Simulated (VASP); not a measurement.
# H2RuCl in VASP: further runs

The runs below take H2RuCl through single point, with PBE.

Everything below comes from runs of VASP 6.6.1. Logs are shortened: lines on timing, memory, paths and dates and some standing lists are left out, and cuts for length are marked.

## (1) The cell of the first run

The structure is orthorhombic, space group Pmma (No. 51). Conventional cell: a = 5.656 Å, b = 4.593 Å, c = 3.267 Å, α = 90.00°, β = 90.00°, γ = 90.00°. H (site symmetry m) has 3 H at 1.72 to 1.97 Å and 3 Ru at 1.75 to 2.07 Å within 2.3 Å. Within 2.4 Å of Ru (site symmetry mm2) lie 6 H at 1.75 to 2.07 Å and 2 Cl at 2.33 Å. Cl (site symmetry mm2) has 2 Ru at 2.33 Å and 12 H at 2.89 to 3.09 Å and 6 Cl at 3.16 to 3.38 Å within 3.4 Å.

## (2) Single point, PBE

Contents of INCAR:

```
SYSTEM = H2RuCl
PREC = Accurate ; ENCUT = 520
EDIFF = 1E-6 ; ISMEAR = 0
SIGMA = 0.1 ; LREAL = .False.
LASPH = .True. ; NELM = 60
ALGO = Normal ; ISIF = 2
LWAVE = .False. ; LCHARG = .False.
GGA = PE ; NBANDS = 33
```

Contents of KPOINTS:

```
regular mesh
0
Gamma
  4 4 6
  0 0 0
```

Contents of POSCAR:

```
H2RuCl
1.0
    5.6556886456      0.0000000000      0.0000000000
    0.0000000000      4.5934882685      0.0000000000
    0.0000000000      0.0000000000      3.2670111899
H Ru Cl
4 2 2
Direct
    0.9245800401      0.0000000000      0.2707937978
    0.4245800401      0.0000000000      0.7292062022
    0.0754199599      0.0000000000      0.7292062022
    0.5754199599      0.0000000000      0.2707937978
    0.2500000000      0.0000000000      0.1708665191
    0.7500000000      0.0000000000      0.8291334809
    0.2500000000      0.5000000000      0.2841844823
    0.7500000000      0.5000000000      0.7158155177
```

Potentials or basis: VASP PAW PBE potentials, release 64 (H, Ru_pv, Cl).

Started as:

```console
$ cat potpaw_PBE.64/H/POTCAR potpaw_PBE.64/Ru_pv/POTCAR potpaw_PBE.64/Cl/POTCAR > POTCAR
$ mpirun -np 1 vasp_std > vasp.out
```

OUTCAR:

```text
SYSTEM = H2RuCl
   PREC = Accurate
   ENCUT = 520
   EDIFF = 1E-6
   ISMEAR = 0
   LREAL = .False.
   LASPH = .True.
   NELM = 60
   ISIF = 2
   GGA = PE

 ion  position               nearest neighbor table
   1  0.925  0.000  0.271-   6 1.75   5 1.87   6 2.07
   2  0.425  0.000  0.729-   5 1.75   6 1.87   5 2.07
   3  0.075  0.000  0.729-   5 1.75   6 1.87   5 2.07
   4  0.575  0.000  0.271-   6 1.75   5 1.87   6 2.07
   5  0.250  0.000  0.171-   2 1.75   3 1.75   1 1.87   4 1.87   2 2.07   3 2.07   7 2.33   7 2.33
                             6 3.04   6 3.04
   6  0.750  0.000  0.829-   1 1.75   4 1.75   3 1.87   2 1.87   1 2.07   4 2.07   8 2.33   8 2.33
                             5 3.04   5 3.04
   7  0.250  0.500  0.284-   5 2.33   5 2.33
   8  0.750  0.500  0.716-   6 2.33   6 2.33

  LATTYP: Found a simple orthorhombic cell.
 ALAT       =     3.2670111899
 B/A-ratio  =     1.4060215902
 C/A-ratio  =     1.7311506808

  Lattice vectors:

 A1 = (   0.0000000000,   0.0000000000,  -3.2670111899)
 A2 = (   0.0000000000,   4.5934882685,   0.0000000000)
 A3 = (   5.6556886456,   0.0000000000,   0.0000000000)

Analysis of symmetry for initial positions (statically):
=====================================================================
 Subroutine PRICEL returns:
 Original cell was already a primitive cell.

 Routine SETGRP: Setting up the symmetry group for a
 simple orthorhombic supercell.

 Subroutine GETGRP returns: Found  8 space group operations
 (whereof  4 operations were pure point group operations)
 out of a pool of  8 trial point group operations.

The static configuration has the point symmetry C_2h.
 The point group associated with its full space group is D_2h.

Analysis of symmetry for dynamics (positions and initial velocities):
=====================================================================
 Subroutine PRICEL returns:
 Original cell was already a primitive cell.

 Routine SETGRP: Setting up the symmetry group for a
 simple orthorhombic supercell.

 Subroutine GETGRP returns: Found  8 space group operations
 (whereof  4 operations were pure point group operations)
 out of a pool of  8 trial point group operations.

The dynamic configuration has the point symmetry C_2h.
 The point group associated with its full space group is D_2h.

 Subroutine INISYM returns: Found  8 space group operations
 (whereof  4 operations are pure point group operations),
 and found     1 'primitive' translations

----------------------------------------------------------------------------------------

                                     Primitive cell

  volume of cell :      84.8748

  direct lattice vectors                    reciprocal lattice vectors
     5.655688646  0.000000000  0.000000000     0.176813128  0.000000000  0.000000000
     0.000000000  4.593488268  0.000000000     0.000000000  0.217699478  0.000000000
     0.000000000  0.000000000  3.267011190     0.000000000  0.000000000  0.306090167

  length of vectors
     5.655688646  4.593488268  3.267011190     0.176813128  0.217699478  0.306090167

  position of ions in fractional coordinates (direct lattice)
     0.924580040  0.000000000  0.270793798
     0.424580040  0.000000000  0.729206202
     0.075419960  0.000000000  0.729206202
     0.575419960  0.000000000  0.270793798
     0.250000000  0.000000000  0.170866519
     0.750000000  0.000000000  0.829133481
     0.250000000  0.500000000  0.284184482
     0.750000000  0.500000000  0.715815518

  ion indices of the primitive-cell ions
   primitive index   ion index
                 1           1
                 2           2
                 3           3
                 4           4
                 5           5
                 6           6
                 7           7
                 8           8

----------------------------------------------------------------------------------------

 KPOINTS: regular mesh

Automatic generation of k-mesh.
 Grid dimensions read from file:
 generate k-points for:    4    4    6

 Generating k-lattice:

  Cartesian coordinates                     Fractional coordinates (reciprocal lattice)
     0.044203282  0.000000000  0.000000000     0.250000000  0.000000000  0.000000000
     0.000000000  0.054424870  0.000000000     0.000000000  0.250000000  0.000000000
     0.000000000  0.000000000  0.051015028     0.000000000  0.000000000  0.166666667

  Length of vectors
     0.044203282  0.054424870  0.051015028

  Shift w.r.t. Gamma in fractional coordinates (k-lattice)
     0.000000000  0.000000000  0.000000000

 Subroutine IBZKPT returns following result:
 ===========================================

 Found     36 irreducible k-points:

 Following reciprocal coordinates:
            Coordinates               Weight
  0.000000  0.000000  0.000000      1.000000
  0.250000  0.000000  0.000000      2.000000
  0.500000  0.000000  0.000000      1.000000
  0.000000  0.250000  0.000000      2.000000
  0.250000  0.250000  0.000000      4.000000
  0.500000  0.250000  0.000000      2.000000
[... 16 lines left out ...]
  0.250000  0.250000  0.333333      8.000000
  0.500000  0.250000  0.333333      4.000000
 [... further k-points ...]
   k-points           NKPTS =     36   k-points in BZ     NKDIM =     36   number of bands    NBANDS=     33
   number of dos      NEDOS =    301   number of ions     NIONS =      8
   total plane-waves  NPLWV =  36288
   dimension x,y,z NGX =    42 NGY =   36 NGZ =   24
   dimension x,y,z NGXF=    84 NGYF=   72 NGZF=   48
   ions per type =               4   2   2
   NGX,Y,Z   is equivalent  to a cutoff of  12.35, 13.03, 12.21 a.u.
   NGXF,Y,Z  is equivalent  to a cutoff of  24.69, 26.06, 24.43 a.u.
 SYSTEM =  H2RuCl
   PREC   = accura    normal or accurate (medium, high low for compatibility)
   ISTART =      0    job   : 0-new  1-cont  2-samecut
   ICHARG =      2    charge: 1-file 2-atom 10-const
   ISPIN  =      1    spin polarized calculation?
   LNONCOLLINEAR =      F non collinear calculations
   LSORBIT =      F    spin-orbit coupling
   LASPH  =      T    aspherical Exc in radial PAW
   ENCUT  =  520.0 eV  38.22 Ry    6.18 a.u.  10.52  8.54  6.07*2*pi/ulx,y,z
   NELM   =     60;   NELMIN=  2; NELMDL= -5     # of ELM steps
   EDIFF  = 0.1E-05   stopping-criterion for ELM
   LREAL  =      F    real-space projection
   EDIFFG = 0.1E-04   stopping-criterion for IOM
   NSW    =      0    number of steps for IOM
   IBRION =     -1    ionic relax: 0-MD 1-quasi-New 2-CG
   NFREE  =      0    steps in history (QN), initial steepest desc. (CG)
   ISIF   =      2    stress and relaxation
   ISYM   =      2    0-nonsym 1-usesym 2-fastsym
   POTIM  = 0.5000    time-step for ionic-motion
   TEBEG  =    0.0;   TEEND  =   0.0 temperature during run
   PSTRESS=    0.0 pullay stress
   NELECT =      46.0000    total number of electrons
   NUPDOWN=      -1.0000    fix difference up-down
   EMIN   =  10.00;   EMAX   =-10.00  energy-range for DOS
   EFERMI =   0.00;   METHOD = LEGACY
   ISMEAR =     0;   SIGMA  =   0.10  broadening in eV -4-tet -1-fermi 0-gaus
   EFERMI_NEDOS =   21; number of points for ismear=-14 and -15
   IALGO  =     38    algorithm
   IMIX   =      4    mixing-type and parameters
     AMIX     =   0.40;   BMIX     =  1.00
     AMIX_MAG =   1.60;   BMIX_MAG =  1.00
  volume/ion in A,a.u.               =      10.61        71.60
  Fermi-wavevector in a.u.,A,eV,Ry     =   1.334754  2.522319 24.239704  1.781568
  Thomas-Fermi vector in A             =   2.463511
   LORBIT       =      0    0 simple, 1 ext, 2 COOP (PROOUT), +10 PAW based schemes
   GGA     = PE    functional components
   LHFCALC =     F    Hartree Fock is set to
   AEXX    =    0.0000 exact exchange contribution
   IVDW    =     0    specifies the selected vdW correction
   LEPSILON=     F    determine dielectric tensor
   LRPA    =     F    only Hartree local field effects (RPA)
 non-spin polarized calculation
 Gauss-broadening in eV      SIGMA  =   0.10
  energy-cutoff  :      520.00
  volume of cell :       84.87
 maximum number of plane-waves:      2320
   NGX = 21   NGY = 17   NGZ = 13

 number of electron      46.0000006 magnetization

 Free energy of the ion-electron system (eV)
  ---------------------------------------------------
  ext. energy  EPLUGINS =         0.00000000
  ---------------------------------------------------
  free energy    TOTEN  =       -34.65961979 eV

  energy without entropy =      -34.63118511  energy(sigma->0) =      -34.64540245

 E-fermi :   5.7239     XC(G=0): -10.9452

 val. band max:        5.7132376860   @ k =   0.0000   0.5000   0.0000
 cond. band min:       5.7273799170   @ k =   0.0000   0.0000   0.1667
 fundamental gap:      0.0141422309
 Fermi energy:         5.7239021008

 k-point     1 :       0.0000    0.0000    0.0000
  band No.  band energies     occupation
      1     -36.9011      2.00000
      2     -36.8584      2.00000
      3     -36.8414      2.00000
      4     -36.7182      2.00000
      5     -36.7054      2.00000
      6     -36.6895      2.00000
[... 25 lines left out ...]
     32      15.0859      0.00000
     33      15.1758      0.00000

 k-point     2 :       0.2500    0.0000    0.0000
  band No.  band energies     occupation
      1     -36.8766      2.00000
      2     -36.8559      2.00000
      3     -36.8439      2.00000
      4     -36.7528      2.00000
      5     -36.6955      2.00000
      6     -36.6898      2.00000
[... 25 lines left out ...]
     32      14.8937      0.00000
     33      14.9559      0.00000
[... 754 lines left out ...]
     32      15.0251      0.00000
     33      15.4281      0.00000

 k-point    24 :       0.5000    0.2500    0.3333
  band No.  band energies     occupation
      1     -36.8471      2.00000
      2     -36.8471      2.00000
      3     -36.8294      2.00000
      4     -36.8294      2.00000
      5     -36.7352      2.00000
      6     -36.7352      2.00000
[... 25 lines left out ...]
     32      14.2813      0.00000
     33      15.2386      0.00000

 [... further k-points ...]

------------------------ aborting loop because EDIFF is reached ----------------------------------------

  FORCE on cell =-STRESS in cart. coord.  units (eV):
  Direction    XX          YY          ZZ          XY          YZ          ZX
  --------------------------------------------------------------------------------------
  -------------------------------------------------------------------------------------
  Total        0.1286300      0.0816961     -0.3558324      0.0000000      0.0000000      0.0000000
  in kB        2.4281431      1.5421734     -6.7170301      0.0000000      0.0000000      0.0000000
  external PRESSURE =      -0.9155712 kB  Pullay stress =       0.0000000 kB

 VOLUME and BASIS-vectors are now :
 -----------------------------------------------------------------------------
  energy-cutoff  :      520.00
  volume of cell :       84.87
      direct lattice vectors                 reciprocal lattice vectors
     5.655688646  0.000000000  0.000000000     0.176813128  0.000000000  0.000000000
     0.000000000  4.593488268  0.000000000     0.000000000  0.217699478  0.000000000
     0.000000000  0.000000000  3.267011190     0.000000000  0.000000000  0.306090167

 POSITION                                       TOTAL-FORCE (eV/Angst)
 -----------------------------------------------------------------------------------
      5.22914      0.00000      0.88469         0.011673      0.000000      0.007940
      2.40129      0.00000      2.38232         0.011673      0.000000     -0.007940
      0.42655      0.00000      2.38232        -0.011673      0.000000     -0.007940
      3.25440      0.00000      0.88469        -0.011673      0.000000      0.007940
      1.41392      0.00000      0.55822         0.000000      0.000000      0.282552
      4.24177      0.00000      2.70879        -0.000000      0.000000     -0.282552
      1.41392      2.29674      0.92843         0.000000      0.000000     -0.196410
      4.24177      2.29674      2.33858         0.000000     -0.000000      0.196410
 -----------------------------------------------------------------------------------
    total drift:                                0.000000     -0.000000      0.000000

  FREE ENERGIE OF THE ION-ELECTRON SYSTEM (eV)
  ---------------------------------------------------
  free  energy   TOTEN  =       -34.6596197948 eV

  energy  without entropy=      -34.6311851116  energy(sigma->0) =      -34.64540245
```

Wall time 1.7 min (1 thread of Oxide Virtual Turin-like, shared host); peak memory 0.2 GiB.

Results:

* Free energy: -34.6596 eV
* Pressure: -0.1 GPa
* Largest force: 0.283 eV/Å
* Band gap on the k mesh: zero (bands 23 and 24 overlap by 1.10 eV)

Forces in eV/Å, atoms in the order of the input:
```
H    0.012  0.000  0.008
H    0.012  0.000 -0.008
H   -0.012  0.000 -0.008
H   -0.012  0.000  0.008
Ru   0.000  0.000  0.283
Ru   0.000  0.000 -0.283
Cl   0.000  0.000 -0.196
Cl   0.000  0.000  0.196
```

Stress tensor (GPa, compression positive):
```
 0.24  0.00  0.00
 0.00  0.15  0.00
 0.00  0.00 -0.67
```

## (3) Single point, PBE

Contents of INCAR:

```
SYSTEM = H2RuCl
PREC     = Accurate       ! precision mode
ENCUT    = 520            ! plane-wave cutoff, eV
EDIFF    = 1E-6           ! SCF threshold, eV
ISMEAR   = 0              ! smearing method
SIGMA    = 0.2            ! smearing width, eV
LREAL    = .False.        ! projectors in reciprocal space
LASPH    = .True.         ! aspherical terms in the spheres
NELM     = 60             ! most SCF steps
ALGO     = Fast           ! electronic algorithm
ISIF     = 2              ! what is computed and relaxed
LWAVE    = .False.        ! write WAVECAR
LCHARG   = .False.        ! write CHGCAR
GGA      = PE             ! functional
NBANDS   = 33             ! bands
```

Contents of KPOINTS:

```
regular mesh
0
Gamma
  6 6 4
  0 0 0
```

Contents of POSCAR:

```
H2RuCl
1.0
   -3.2670089071     -0.0038612129      0.0000826925
    0.0035731076     -0.0015430293     -4.5934866197
   -0.0069391300     -5.6556843873     -0.0001259049
H Ru Cl
4 2 2
Direct
    0.5208069380      0.5000658150      0.8253714901
    0.9795006145      0.4999633125      0.3259022142
   -0.0210462823      0.5001136570      0.6748014641
    0.5207417721      0.4998284101      0.1740883552
    0.4208796594      0.4999612550      0.4999515302
    0.0791466211      0.5000528279      1.0001602954
    0.5341976225     -0.0000115785      0.4999390932
   -0.0342269452      1.0000263011     -0.0002144422
```

Potentials or basis: VASP PAW PBE potentials, release 64 (H, Ru_pv, Cl).

Started as:

```console
$ cat potpaw_PBE.64/H/POTCAR potpaw_PBE.64/Ru_pv/POTCAR potpaw_PBE.64/Cl/POTCAR > POTCAR
$ mpirun -np 1 vasp_std > vasp.out
```

Run time: 3.5 min. Hardware: 1 thread of Oxide Virtual Turin-like, shared host; peak memory 0.27 GiB.

Results (log left out):

```
Free energy            : -34.7362 eV
Pressure               : -0.1 GPa
Largest force          : 0.016 eV/Å
Band gap on the k mesh : zero (bands 23 and 24 overlap by 1.12 eV)
```

Forces on the atoms (eV/Å):
```
H   -0.009  0.003  0.000
H    0.012  0.003  0.000
H    0.005  0.001  0.000
H   -0.009 -0.004 -0.001
Ru  -0.014  0.001 -0.001
Ru   0.016 -0.002  0.001
Cl   0.006 -0.002  0.000
Cl  -0.006  0.000  0.000
```

Levels at points of the mesh, in eV from the Fermi level:
| k point | band 19 | band 20 | band 21 | band 22 | band 23 | band 24 | band 25 | band 26 | band 27 | band 28 |
| --- | --- | --- | --- | --- | --- | --- | --- | --- | --- | --- |
| (0.00, 0.00, 0.00) | -2.01 | -1.82 | -1.50 | -0.81 | -0.75 | -0.44 | 0.10 | 0.65 | 4.14 | 4.30 |
| (0.50, 0.00, 0.00) | -1.97 | -1.65 | -1.12 | -1.07 | -0.12 | -0.08 | 0.76 | 1.06 | 3.35 | 5.33 |
| (0.00, 0.50, 0.00) | -1.99 | -1.89 | -0.64 | -0.03 | 0.11 | 0.77 | 1.34 | 4.15 | 4.75 | 4.75 |
| (0.50, 0.50, 0.00) | -0.60 | -0.40 | 0.06 | 0.19 | 0.20 | 0.32 | 1.39 | 2.56 | 2.88 | 5.46 |
| (0.00, 0.00, 0.50) | -1.80 | -1.80 | -0.96 | -0.95 | -0.49 | -0.49 | 0.60 | 0.60 | 4.44 | 4.45 |
| (0.50, 0.00, 0.50) | -2.04 | -2.03 | -0.83 | -0.83 | -0.13 | -0.12 | 0.16 | 0.16 | 3.76 | 3.79 |
| (0.00, 0.50, 0.50) | -1.06 | -1.05 | -0.03 | -0.02 | 0.10 | 0.10 | 3.62 | 3.63 | 4.66 | 4.66 |
| (0.50, 0.50, 0.50) | -0.67 | -0.67 | -0.14 | -0.13 | 0.26 | 0.26 | 0.94 | 0.95 | 5.98 | 5.99 |

The gap in the log of VASP goes by the Fermi energy; the results here count the filled bands.